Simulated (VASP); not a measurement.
The system is MgS.

```xyz
2
Lattice="0.0000 2.8309 2.8309 2.7932 0.0000 2.8309 2.7932 2.8309 0.0000" Properties=species:S:1:pos:R:3 pbc="T T T"
Mg    0.0000    0.0000    0.0000
S     1.3966    1.4154    1.4154
```

This cell differs from its parent crystal: uniaxial x strain -1.3%.

Program: VASP 6.6.1. Alike in all runs: task single point; potentials or basis VASP PAW PBE potentials, release 64 (Mg, S); no spin polarisation; cell as given; cutoff (eV) 520.

Order these runs on this cell by their band gap on the k mesh, lowest first.
A. level PBE; k mesh 8 × 8 × 8; smearing fermi-dirac 0.02 eV
B. level r2SCAN; k mesh 8 × 8 × 8; smearing gaussian 0.01 eV
C. level HSE06; k mesh 6 × 6 × 6; smearing gaussian 0.01 eV; grid for exact exchange (PRECFOCK) Normal; share of exact exchange 0.25; screening parameter 0.2079 1/Å

A (3.50 eV), B (4.18 eV), C (4.56 eV).

Caveats: the structure was generated, so it needn't be the stable form of MgS.

A k mesh can miss the band edges.

Wall time of the runs with 2 atoms in the input: PBE single point, 40 s; r2SCAN single point, 3.2 min; HSE06 single point, 41 min. They ran on one MPI rank of Intel Xeon 8259CL. Launch command: `mpirun -np 1 vasp_std > vasp.out`. This isn't a like-for-like benchmark. The hosts were shared, so the times are rough.
